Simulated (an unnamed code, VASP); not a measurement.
**P in VASP and in the unnamed code**

Contents of INCAR:

```
SYSTEM = P
ALGO     = Normal         ! electronic algorithm
EDIFF    = 1E-6           ! SCF threshold, eV
EDIFFG   = -0.01          ! ionic threshold
ENCUT    = 600            ! plane-wave cutoff, eV
GGA      = PE             ! functional
IBRION   = 2              ! ionic algorithm
ISIF     = 3              ! what is computed and relaxed
ISMEAR   = 0              ! smearing method
LASPH    = .TRUE.         ! aspherical terms in the spheres
LCHARG   = .FALSE.        ! write CHGCAR
LREAL    = .FALSE.        ! projectors in reciprocal space
LWAVE    = .FALSE.        ! write WAVECAR
NELM     = 100            ! most SCF steps
NSW      = 100            ! ionic steps
PREC     = Accurate       ! precision mode
SIGMA    = 0.1            ! smearing width, eV
```

File KPOINTS:

```
k-points
0
G
  15 15 8
  0 0 0
```

File POSCAR:

```
P
1.0
    3.3914167908      0.0000000000      0.0000000000
   -1.6957083954      2.9370530957      0.0000000000
    0.0000000000      0.0000000000      6.0689415192
P
4
Direct
    0.0000000000      0.0000000000      0.0000000000
    0.0000000000      0.0000000000      0.5000000000
    0.3333333333      0.6666666667      0.7500000000
    0.6666666667      0.3333333333      0.2500000000
```

Input for the unnamed code:

```yaml
crystal:
  lattice:
    - [3.3914167908, 0.0, 0.0]
    - [-1.6957083954, 2.9370530957, 0.0]
    - [0.0, 0.0, 6.0689415192]
  atoms:
    - { symbol: P, position: [0.0, 0.0, 0.0] }
    - { symbol: P, position: [0.0, 0.0, 0.5] }
    - { symbol: P, position: [0.3333333333, 0.6666666667, 0.75] }
    - { symbol: P, position: [0.6666666667, 0.3333333333, 0.25] }
basis:
  ecutwfc: 420
kpoints:
  mp_grid: { grid: [15, 15, 8] }
hamiltonian:
  xc: pbe
scf:
  occupations: { method: gaussian, width: 0.1 }
output:
  forces: true
  stress: true
  eigenvalues: true
relax:
  adjacent_minimum: "off"
  f_tol: 0.01
  max_steps: 80
  cell: { stress_tol: 0.05 }
```

Alike in both runs: task relaxation of cell and atoms; functional PBE; k mesh 15 × 15 × 8; occupations gaussian, width 0.1 eV; no spin polarisation.

|  | VASP | unnamed code |
| --- | --- | --- |
| version | VASP 6.6.1 | unnamed code |
| potentials or method | VASP PAW PBE potentials, release 64 (P) | scalar-relativistic, plane waves, PAW |
| plane-wave cutoff (eV) | 600 | 420 |
| valence electrons in the cell | 20 | 20 |

The unnamed code gave:

| Item | Value |
| --- | --- |
| gap on the k mesh at the Fermi level, each at its own relaxed structure (eV) | none |
| relaxed volume (Å³/atom) | 15.13 |
| relaxed length of the cell vector where the two differ most in proportion (Å) | 3.346 |

Task: Estimate VASP's values.

Result: gap on the k mesh at the Fermi level, each at its own relaxed structure (eV): none; relaxed volume (Å³/atom): 15.10; relaxed length of the cell vector where the two differ most in proportion (Å): 3.344.

A gap of «none» marks a metal or a gap that the smearing closes.
